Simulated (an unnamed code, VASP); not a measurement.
ZnCd2Se2S in VASP and in the unnamed code

The input INCAR:

```
PREC = Accurate ; ENCUT = 600
EDIFF = 1E-6 ; ISMEAR = 0
SIGMA = 0.1 ; LREAL = False
LASPH = True ; NELM = 100
ALGO = Normal ; ISIF = 3
LWAVE = False ; LCHARG = False
GGA = PE ; IBRION = 2
NSW = 90 ; EDIFFG = -0.04
```

The input KPOINTS:

```
regular mesh
0
Gamma
  6 6 2
```

The input POSCAR:

```
ZnCd2Se2S
1.0
    4.0982626200      0.0000000000      0.0000000000
   -2.0491313100      3.5491995400      0.0000000000
    0.0000000000      0.0000000000     10.0589374600
Zn Cd Se S
1 2 2 1
Direct
    0.0000000000      0.0000000000      0.5000000000
    0.0000000000      0.0000000000      0.1755545300
    0.0000000000      0.0000000000      0.8244454700
    0.3333333300      0.6666666700      0.0000000000
    0.6666666700      0.3333333300      0.0000000000
    0.0000000000      0.0000000000      0.0000000000
```

Input for the unnamed code:

```yaml
crystal:
  lattice:
    - [4.09826262, 0.0, 0.0]
    - [-2.04913131, 3.54919954, 0.0]
    - [0.0, 0.0, 10.05893746]
  atoms:
    - { symbol: Zn, position: [0.0, 0.0, 0.5] }
    - { symbol: Cd, position: [0.0, 0.0, 0.17555453] }
    - { symbol: Cd, position: [0.0, 0.0, 0.82444547] }
    - { symbol: Se, position: [0.33333333, 0.66666667, 0.0] }
    - { symbol: Se, position: [0.66666667, 0.33333333, 0.0] }
    - { symbol: S, position: [0.0, 0.0, 0.0] }
basis:
  ecutwfc: 420
kpoints:
  mp_grid: { grid: [6, 6, 2] }
hamiltonian:
  xc: pbe
scf:
  occupations: { method: gaussian, width: 0.1 }
  lower_state_search: "off"
output:
  forces: true
  stress: true
  eigenvalues: true
relax:
  adjacent_minimum: "off"
  f_tol: 0.04
  max_steps: 70
  cell: { stress_tol: 0.4 }
```

Alike in both runs: task relaxation of cell and atoms; functional PBE; k mesh 6 × 6 × 2; occupations gaussian, width 0.1 eV; no spin polarisation.

```csv
,VASP,unnamed code
version,VASP 6.6.1,unnamed code
potentials or method,"VASP PAW PBE potentials, release 64 (Zn, Cd, Se, S), cutoff 600 eV","scalar-relativistic, plane waves, PAW"
valence electrons in the cell,54,90
```

```tsv
	VASP	unnamed code	unnamed code less VASP
gap on the k mesh at the Fermi level, each at its own relaxed structure (eV)	none	none	-
relaxed volume (Å³/atom)	35.74	35.87	+0.125
relaxed cell length with the largest relative difference (Å)	4.878	4.893	+0.0151
```

A gap of «none» marks a metal or a gap that the smearing closes. VASP's potentials hold 54 valence electrons a cell and the unnamed code's 90, so a difference there can come from the potentials and not from the codes.

Noted on VASP's run: the volume moved by over 15 %.

Time and hardware:

- unnamed code: 5.4 min of wall time on 1 thread of an AMD EPYC 7571, started by `dft run input.yaml --threads 1 --pin off --max-ram 2560MiB --backend cpu --events-out ev --progress --plain --runs-dir out`.

Each time is that of a single run on a shared host, so it is rough. The unnamed code's time covers its whole relaxation, of 13 steps. The unnamed code was a development build. These times show the scale of the cost.
